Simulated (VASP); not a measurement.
Write the native input for VASP 6.6.1 that does the following.

```yaml
Task: single point
Functional: PBE
Potentials_or_basis: VASP PAW PBE potentials, release 64 (Si, C)
Cutoff: 520 eV
k_mesh: 6 × 6 × 1
Occupations: gaussian, width 0.04 eV
Spin: no spin polarisation
Dipole_correction: yes
Further_INCAR_settings: ALGO = Normal; EDIFF = 1e-06; NBANDS = 26; NELMDL = -8
```

The structure of SiC lies in POSCAR:

```
SiC
1.0
    6.1603529746      0.0000000000      0.0000000000
   -3.0801764873      5.3350221723      0.0000000000
    0.0000000000      0.0000000000     19.6000000000
Si C
4 4
Direct
    0.1666666667      0.3333333333      0.3742735607
    0.1676891862      0.8337834408      0.3742713673
    0.6671575266      0.3332944749      0.3735878205
    0.6671150903      0.8327614209      0.3742697943
    0.3338278295      0.1673488261      0.3733890700
    0.3338239660      0.6666257789      0.3743610704
    0.8331005087      0.1659081381      0.3733882975
    0.8345427588      0.6666238837      0.3733840935
```

The input as run:

INCAR

```
SYSTEM = SiC
ALGO = Normal
DIPOL = 0.5 0.5 0.374
EDIFF = 1E-6
ENCUT = 520
GGA = PE
GGA_COMPAT = .FALSE.
IDIPOL = 3
ISIF = 2
ISMEAR = 0
LASPH = .TRUE.
LCHARG = .FALSE.
LDIPOL = .TRUE.
LREAL = .FALSE.
LWAVE = .FALSE.
NBANDS = 26
NELM = 120
NELMDL = -8
PREC = Accurate
SIGMA = 0.04
```

KPOINTS

```
k-points
0
G
  6 6 1
  0 0 0
```

Potentials or basis: VASP PAW PBE potentials, release 64 (Si, C).

Launch:

```sh
$ cat potpaw_PBE.64/Si/POTCAR potpaw_PBE.64/C/POTCAR > POTCAR
$ mpirun -np 1 vasp_std > vasp.out
```

It gave:

```
Largest force          : 0.086 eV/Å
Band gap on the k mesh : 2.57 eV
```

It took 6.2 min on 1 thread of Oxide Virtual Turin-like Processor (shared host), peak memory 0.65 GiB.
